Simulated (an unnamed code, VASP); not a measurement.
## Sc3NbO2: VASP beside the unnamed code

File POSCAR:

```
Sc3NbO2
1.0
    3.1392795949      0.0000000000      0.0000000000
   -1.5696397975      2.7186958788      0.0000000000
    0.0000000000      0.0000000000     10.1758834732
Sc Nb O
3 1 2
Direct
    0.6666666667      0.3333333333      0.2390915509
    0.3333333333      0.6666666667      0.7609084491
    0.0000000000      0.0000000000      0.5000000000
    0.0000000000      0.0000000000      0.0000000000
    0.6666666667      0.3333333333      0.6226388276
    0.3333333333      0.6666666667      0.3773611724
```

INCAR.step1

```
SYSTEM = Sc3NbO2
  PREC = Accurate
  ENCUT = 660
  ISMEAR = 0
  SIGMA = 0.1
  LREAL = .FALSE.
  LASPH = .TRUE.
  NELM = 120
  NBANDS = 38
  GGA = PE
  ALGO = Normal
  EDIFF = 1E-5
  LWAVE = .TRUE.
  LCHARG = .FALSE.
  GGA_COMPAT = .FALSE.
```

Contents of INCAR.step2:

```
SYSTEM = Sc3NbO2
  PREC = Accurate
  ENCUT = 660
  EDIFF = 1E-6
  ISMEAR = 0
  SIGMA = 0.1
  LREAL = .FALSE.
  LASPH = .TRUE.
  NELM = 120
  ALGO = Normal
  ISIF = 2
  LWAVE = .FALSE.
  LCHARG = .FALSE.
  METAGGA = R2SCAN
  LMIXTAU = .TRUE.
  NBANDS = 38
  ISTART = 1
  GGA_COMPAT = .FALSE.
```

KPOINTS

```
regular mesh
0
G
  12 12 4
  0 0 0
```

Input for the unnamed code:

```yaml
crystal:
  lattice:
    - [3.1392795949, 0.0, 0.0]
    - [-1.5696397975, 2.7186958788, 0.0]
    - [0.0, 0.0, 10.1758834732]
  atoms:
    - { symbol: Sc, position: [0.6666666667, 0.3333333333, 0.2390915509] }
    - { symbol: Sc, position: [0.3333333333, 0.6666666667, 0.7609084491] }
    - { symbol: Sc, position: [0.0, 0.0, 0.5] }
    - { symbol: Nb, position: [0.0, 0.0, 0.0] }
    - { symbol: O, position: [0.6666666667, 0.3333333333, 0.6226388276] }
    - { symbol: O, position: [0.3333333333, 0.6666666667, 0.3773611724] }
basis:
  ecutwfc: 500
kpoints:
  mp_grid: { grid: [12, 12, 4] }
  band_path:
    path:
      - [[0.0, 0.0, 0.0], [0.5, 0.0, 0.0], [0.33333333, 0.33333333, 0.0], [0.0, 0.0, 0.0], [0.0, 0.0, 0.5], [0.5, 0.0, 0.5], [0.33333333, 0.33333333, 0.5], [0.0, 0.0, 0.5]]
      - [[0.5, 0.0, 0.5], [0.5, 0.0, 0.0]]
      - [[0.33333333, 0.33333333, 0.5], [0.33333333, 0.33333333, 0.0]]
    npoints: 14
hamiltonian:
  xc: r2scan
scf:
  occupations: { method: gaussian, width: 0.1 }
  n_extra_bands: 15
output:
  forces: true
  stress: true
  eigenvalues: true
  populations: true
  dos: { projected: true, de: 0.02, nscf_kmesh: { grid: [15, 15, 5] } }
  bader: true
```

Alike in both runs: task single point; functional r2SCAN; k mesh 12 × 12 × 4; occupations gaussian, width 0.1 eV; no spin polarisation.

|  | VASP | unnamed code |
| --- | --- | --- |
| version | VASP 6.6.1 | unnamed code |
| potentials or method | VASP PAW PBE potentials, release 64 (Sc_sv, Nb_sv, O) | scalar-relativistic, plane waves, PAW |
| plane-wave cutoff (eV) | 660 | 500 |
| valence electrons in the cell | 58 | 58 |

```tsv
	VASP	unnamed code	unnamed code less VASP
gap on the k mesh at the Fermi level (eV)	none	none	-
pressure (GPa)	-0.6	-1.6	-0.92
rms of the force components (eV/Å)	0.056	0.060	+0.0031
```

VASP's potentials were made for PBE, not for r2SCAN. Atom by atom the forces differ by 0.028 eV/Å (rms over components). A gap of «none» marks a metal or a gap that the smearing closes.

Cost of the runs:

|  | VASP | unnamed code |
| --- | --- | --- |
| wall time | not given | 104 s |
| run on | 1 core | 1 thread |
| processor | virtual AMD Turin | Intel Xeon at 2.7 GHz |
| launch command | `mpirun -np 1 vasp_std > vasp.out` | `dft run input.yaml --threads 1 --pin off --max-ram 2560MiB --backend cpu --events-out ev --progress --plain --runs-dir out` |

Each run was timed once on a host shared with other jobs, which can slow it. A run may also have computed things that aren't shown. The unnamed code was a development build. These times show the scale of the cost.
